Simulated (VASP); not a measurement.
AgH8O4F: single point with LDA

System: AgH8O4F.

```xyz
14
Lattice="5.9740 0.0000 0.0000 0.0000 5.9740 0.0000 0.0000 0.0000 5.9740" Properties=species:S:1:pos:R:3 pbc="T T T"
O     5.6581    3.5972    4.3132
O     2.2341    4.9782    2.8679
O     3.6888    2.8416    2.5774
O     3.8857    1.6360    6.5468
H     6.0158    2.7570    4.7097
H     5.0640    3.2417    3.5821
H     1.8611    4.6737    2.0319
H     3.0327    4.3683    2.9794
H     3.0413    2.2454    3.0662
H     3.7490    2.3819    1.6361
H     3.6299    0.6896    6.6985
H     4.7243    1.6417    6.0360
Ag    0.5171    5.5570   -1.2586
F     6.3482    1.5605    5.5868
```

```
Program                : VASP 6.6.1
Task                   : single point
Functional             : LDA
Potentials or basis    : VASP PAW LDA potentials, release 64 (O, H, Ag, F)
Cutoff                 : 520 eV
k mesh                 : 1 × 1 × 1
Occupations            : fermi-dirac, width 0.02 eV
Spin                   : no spin polarisation
Dipole correction      : no
Further INCAR settings : ALGO = Normal; EDIFF = 1e-06; NBANDS = 38
```

| Property | Result |
| --- | --- |
| Pressure | -1.3 GPa |
| Largest force | 1.918 eV/Å |

Forces in eV/Å, atoms in the order of the input:
```
O   -0.205  0.336 -0.572
O    0.481  0.671  0.728
O   -0.671 -0.152  1.790
O   -0.933 -1.506 -0.736
H    0.533 -0.381  0.755
H   -0.312  0.572 -0.118
H   -0.387 -0.219 -0.344
H   -0.543 -0.165 -0.254
H    0.833  0.818 -0.384
H    0.344  0.097  0.172
H    0.186  0.779 -0.075
H    1.220 -0.059 -0.204
Ag  -0.279  0.021 -0.224
F   -0.268 -0.812 -0.533
```

Stress tensor (GPa, compression positive):
```
-1.40 -1.29  0.35
-1.29 -3.02 -0.13
 0.35 -0.13  0.66
```

Levels at points of the mesh, in eV from the Fermi level:
| k point | band 21 | band 22 | band 23 | band 24 | band 25 | band 26 | band 27 | band 28 | band 29 | band 30 |
| --- | --- | --- | --- | --- | --- | --- | --- | --- | --- | --- |
| (0.00, 0.00, 0.00) | -1.57 | -1.45 | -1.22 | -0.77 | -0.54 | 2.32 | 5.53 | 5.96 | 6.48 | 6.97 |

It took 15 s on 1 thread of Intel(R) Xeon(R) Processor (Emerald Rapids), with other jobs on the host, peak memory 0.24 GiB.

Caveat: the k points lie up to 1.05 Å⁻¹ apart, too coarse for converged energies, forces and pressures.
